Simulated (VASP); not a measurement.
# HfS2 in VASP: further runs, part 2 of 2

VASP 6.6.1.

## Step 3: Relaxation of the atoms, PBEsol

INCAR reads:

```
PREC = Accurate
ENCUT = 450
EDIFF = 1E-7
ISMEAR = -1
SIGMA = 0.05
LREAL = False
LASPH = True
NELM = 120
ALGO = Normal
ISIF = 2
LWAVE = False
LCHARG = False
GGA = PS
IBRION = 2
NSW = 100
EDIFFG = -0.03
GGA_COMPAT = False
NELMIN = 4
NELMDL = -8
```

KPOINTS reads:

```
regular mesh
0
Gamma
  9 9 1
```

POSCAR reads:

```
HfS2
1.0
    3.4532660000      0.0000000000      0.0000000000
   -1.7266330000      2.9906160000      0.0000000000
    0.0000000000      0.0000000000     18.0000000000
Hf S
1 2
Direct
    0.0000000000      0.0000000000      0.5000000000
    0.3333330000      0.6666670000      0.5803150000
    0.6666670000      0.3333330000      0.4196850000
```

Potentials or basis: VASP PAW PBE potentials, release 64 (Hf_pv, S).

Command:

```
$ cat potpaw_PBE.64/Hf_pv/POTCAR potpaw_PBE.64/S/POTCAR > POTCAR
$ mpirun -np 1 vasp_std > vasp.out
```

OUTCAR:

```text
PREC = Accurate
   ENCUT = 450
   EDIFF = 1E-7
   ISMEAR = -1
   LREAL = False
   LASPH = True
   NELM = 120
   ISIF = 2
   GGA = PS
   IBRION = 2
   NSW = 100
   EDIFFG = -0.03
   NELMIN = 4
   NELMDL = -8

 ion  position               nearest neighbor table
   1  0.000  0.000  0.500-   2 2.46   3 2.46   2 2.46   3 2.46   3 2.46   2 2.46
   2  0.333  0.667  0.580-   1 2.46   1 2.46   1 2.46
   3  0.667  0.333  0.420-   1 2.46   1 2.46   1 2.46

  LATTYP: Found a hexagonal cell.
 ALAT       =     3.4532660000
 C/A-ratio  =     5.2124568452

  Lattice vectors:

 A1 = (   3.4532660000,   0.0000000000,   0.0000000000)
 A2 = (  -1.7266330000,   2.9906160000,   0.0000000000)
 A3 = (   0.0000000000,   0.0000000000,  18.0000000000)

Analysis of symmetry for initial positions (statically):
=====================================================================
 Subroutine PRICEL returns:
 Original cell was already a primitive cell.

 Routine SETGRP: Setting up the symmetry group for a
 hexagonal supercell.

 Subroutine GETGRP returns: Found 12 space group operations
 (whereof 12 operations were pure point group operations)
 out of a pool of 24 trial point group operations.

The static configuration has the point symmetry D_3d.

Analysis of symmetry for dynamics (positions and initial velocities):
=====================================================================
 Subroutine PRICEL returns:
 Original cell was already a primitive cell.

 Routine SETGRP: Setting up the symmetry group for a
 hexagonal supercell.

 Subroutine GETGRP returns: Found 12 space group operations
 (whereof 12 operations were pure point group operations)
 out of a pool of 24 trial point group operations.

The dynamic configuration has the point symmetry D_3d.

 Subroutine INISYM returns: Found 12 space group operations
 (whereof 12 operations are pure point group operations),
 and found     1 'primitive' translations

----------------------------------------------------------------------------------------

                                     Primitive cell

  volume of cell :     185.8931

  direct lattice vectors                    reciprocal lattice vectors
     3.453266000  0.000000000  0.000000000     0.289580936  0.167189636  0.000000000
    -1.726633000  2.990616000  0.000000000     0.000000000  0.334379272  0.000000000
     0.000000000  0.000000000 18.000000000     0.000000000  0.000000000  0.055555556

  length of vectors
     3.453266000  3.453265929 18.000000000     0.334379265  0.334379272  0.055555556

  position of ions in fractional coordinates (direct lattice)
     0.000000000  0.000000000  0.500000000
     0.333333000  0.666667000  0.580315000
     0.666667000  0.333333000  0.419685000

  ion indices of the primitive-cell ions
   primitive index   ion index
                 1           1
                 2           2
                 3           3

----------------------------------------------------------------------------------------

 KPOINTS: regular mesh

Automatic generation of k-mesh.
 Grid dimensions read from file:
 generate k-points for:    9    9    1

 Generating k-lattice:

  Cartesian coordinates                     Fractional coordinates (reciprocal lattice)
     0.032175660  0.018576626  0.000000000     0.111111111  0.000000000  0.000000000
     0.000000000  0.037153252  0.000000000     0.000000000  0.111111111  0.000000000
     0.000000000  0.000000000  0.055555556     0.000000000  0.000000000  1.000000000

  Length of vectors
     0.037153252  0.037153252  0.055555556

  Shift w.r.t. Gamma in fractional coordinates (k-lattice)
     0.000000000  0.000000000  0.000000000

 Subroutine IBZKPT returns following result:
 ===========================================

 Found     12 irreducible k-points:

 Following reciprocal coordinates:
            Coordinates               Weight
  0.000000  0.000000  0.000000      1.000000
  0.111111 -0.000000  0.000000      6.000000
  0.222222 -0.000000  0.000000      6.000000
  0.333333 -0.000000  0.000000      6.000000
  0.444444 -0.000000  0.000000      6.000000
  0.111111  0.111111  0.000000      6.000000
  0.222222  0.111111  0.000000     12.000000
  0.333333  0.111111  0.000000     12.000000
  0.444444  0.111111  0.000000      6.000000
  0.222222  0.222222  0.000000      6.000000
  0.333333  0.222222  0.000000     12.000000
  0.333333  0.333333  0.000000      2.000000
   k-points           NKPTS =     12   k-points in BZ     NKDIM =     12   number of bands    NBANDS=     15
   number of dos      NEDOS =    301   number of ions     NIONS =      3
   total plane-waves  NPLWV =  72576
   dimension x,y,z NGX =    24 NGY =   24 NGZ =  126
   dimension x,y,z NGXF=    48 NGYF=   48 NGZF=  252
   ions per type =               1   2
   NGX,Y,Z   is equivalent  to a cutoff of  11.55, 11.55, 11.64 a.u.
   NGXF,Y,Z  is equivalent  to a cutoff of  23.11, 23.11, 23.27 a.u.
 SYSTEM =  unknown system
   PREC   = accura    normal or accurate (medium, high low for compatibility)
   ISTART =      0    job   : 0-new  1-cont  2-samecut
   ICHARG =      2    charge: 1-file 2-atom 10-const
   ISPIN  =      1    spin polarized calculation?
   LNONCOLLINEAR =      F non collinear calculations
   LSORBIT =      F    spin-orbit coupling
   LASPH  =      T    aspherical Exc in radial PAW
   ENCUT  =  450.0 eV  33.07 Ry    5.75 a.u.   5.97  5.97 31.13*2*pi/ulx,y,z
   NELM   =    120;   NELMIN=  4; NELMDL= -8     # of ELM steps
   EDIFF  = 0.1E-06   stopping-criterion for ELM
   LREAL  =      F    real-space projection
   EDIFFG = -.3E-01   stopping-criterion for IOM
   NSW    =    100    number of steps for IOM
   IBRION =      2    ionic relax: 0-MD 1-quasi-New 2-CG
   NFREE  =      1    steps in history (QN), initial steepest desc. (CG)
   ISIF   =      2    stress and relaxation
   ISYM   =      2    0-nonsym 1-usesym 2-fastsym
   POTIM  = 0.5000    time-step for ionic-motion
   TEBEG  =    0.0;   TEEND  =   0.0 temperature during run
   PSTRESS=    0.0 pullay stress
   NELECT =      22.0000    total number of electrons
   NUPDOWN=      -1.0000    fix difference up-down
   EMIN   =  10.00;   EMAX   =-10.00  energy-range for DOS
   EFERMI =   0.00;   METHOD = LEGACY
   ISMEAR =    -1;   SIGMA  =   0.05  broadening in eV -4-tet -1-fermi 0-gaus
   EFERMI_NEDOS =   21; number of points for ismear=-14 and -15
   IALGO  =     38    algorithm
   IMIX   =      4    mixing-type and parameters
     AMIX     =   0.40;   BMIX     =  1.00
     AMIX_MAG =   1.60;   BMIX_MAG =  1.00
  volume/ion in A,a.u.               =      61.96       418.16
  Fermi-wavevector in a.u.,A,eV,Ry     =   0.803763  1.518892  8.789839  0.646035
  Thomas-Fermi vector in A             =   1.911692
   LORBIT       =      0    0 simple, 1 ext, 2 COOP (PROOUT), +10 PAW based schemes
   GGA     = PS    functional components
   LHFCALC =     F    Hartree Fock is set to
   AEXX    =    0.0000 exact exchange contribution
   IVDW    =     0    specifies the selected vdW correction
   LEPSILON=     F    determine dielectric tensor
   LRPA    =     F    only Hartree local field effects (RPA)
 conjugate gradient relaxation of ions
 non-spin polarized calculation
  energy-cutoff  :      450.00
  volume of cell :      185.89
 maximum number of plane-waves:      4080
 NGX is ok and might be reduce to    24
   NGX = 11   NGY = 11   NGZ = 63

--------------------------------------- Ionic step        1  -------------------------------------------

 number of electron      22.0000001 magnetization

 Free energy of the ion-electron system (eV)
  ---------------------------------------------------
  ext. energy  EPLUGINS =         0.00000000
  ---------------------------------------------------
  free energy    TOTEN  =       -23.86336273 eV

  energy without entropy =      -23.86332705  energy(sigma->0) =      -23.86334489

------------------------ aborting loop because EDIFF is reached ----------------------------------------

  FORCE on cell =-STRESS in cart. coord.  units (eV):
  Direction    XX          YY          ZZ          XY          YZ          ZX
  --------------------------------------------------------------------------------------
  -------------------------------------------------------------------------------------
  Total        4.3261707      4.3261704      2.5061452      0.0000000      0.0000000      0.0000000
  in kB       37.2864504     37.2864484     21.5999936      0.0000000      0.0000000      0.0000000
  external PRESSURE =      32.0576308 kB  Pullay stress =       0.0000000 kB
[... 59 lines left out ...]
  energy  without entropy=      -23.9109545852  energy(sigma->0) =      -23.91101174

--------------------------------------- Ionic step        3  -------------------------------------------

 number of electron      22.0000002 magnetization

 Free energy of the ion-electron system (eV)
  ---------------------------------------------------
  ext. energy  EPLUGINS =         0.00000000
  ---------------------------------------------------
  free energy    TOTEN  =       -23.91564993 eV

  energy without entropy =      -23.91546399  energy(sigma->0) =      -23.91555696

 E-fermi :  -2.3288     XC(G=0):  -3.8705

 val. band max:       -2.5881904348   @ k =   0.0000   0.0000   0.0000
 cond. band min:      -2.0138525153   @ k =   0.4444  -0.0000   0.0000
 fundamental gap:      0.5743379195
 Fermi energy:        -2.3288080850

 k-point     1 :       0.0000    0.0000    0.0000
  band No.  band energies     occupation
      1     -33.1814      2.00000
      2     -33.0199      2.00000
      3     -33.0199      2.00000
      4     -16.0731      2.00000
      5     -14.6029      2.00000
      6      -7.5033      2.00000
      7      -5.2728      2.00000
      8      -5.2728      2.00000
      9      -4.1212      2.00000
     10      -2.5882      1.98889
     11      -2.5882      1.98889
     12      -0.6912      0.00000
     13      -0.6912      0.00000
     14      -0.3866      0.00000
     15       2.6501      0.00000
[... 226 lines left out ...]
  FREE ENERGIE OF THE ION-ELECTRON SYSTEM (eV)
  ---------------------------------------------------
  free  energy   TOTEN  =       -23.9156499338 eV

  energy  without entropy=      -23.9154639855  energy(sigma->0) =      -23.91555696

 reached required accuracy - stopping structural energy minimisation
```

CONTCAR:

```text
HfS2
   1.00000000000000
     3.4532660000000002    0.0000000000000000    0.0000000000000000
    -1.7266330000000001    2.9906160000000002    0.0000000000000000
     0.0000000000000000    0.0000000000000000   18.0000000000000000
  Hf              S
     1     2
Direct
     0.0000000000000000    0.0000000000000000    0.5000000000000000
     0.3333330000000032    0.6666669999999968    0.5836729241127302
     0.6666669999999968    0.3333330000000032    0.4163270758872697

  0.00000000E+00  0.00000000E+00  0.00000000E+00
  0.00000000E+00  0.00000000E+00  0.00000000E+00
  0.00000000E+00  0.00000000E+00  0.00000000E+00
```

Run time: 2.5 min. Hardware: 1 thread of AMD EPYC 7R43 (Zen 3), shared host; peak memory 0.24 GiB.

Results:

| Property | Result |
| --- | --- |
| Free energy | -23.9156 eV |
| Energy gained by relaxing | 17.4 meV/atom |
| Ionic steps | 3 |
| Band gap on the k mesh | 0.57 eV, indirect (least direct gap 1.67 eV) |

The path:
```
step  energy change (eV)  largest force (eV/Å)  pressure (GPa)
   1              0.0000                0.8771            3.21
   2             -0.0477                0.2560            2.12
   3             -0.0523                0.0015            1.67
```

Final structure:
```
Hf S
1.0
     3.45327    0.00000    0.00000
    -1.72663    2.99062    0.00000
     0.00000    0.00000   18.00000
Hf S
1 2
Direct
  0.00000 0.00000 0.50000
  0.33333 0.66667 0.58367
  0.66667 0.33333 0.41633
```

Caveat: the PAW data sets were made with another functional, which shifts forces and pressure a little; spin-orbit coupling is left out, which moves the levels of the heavy elements.
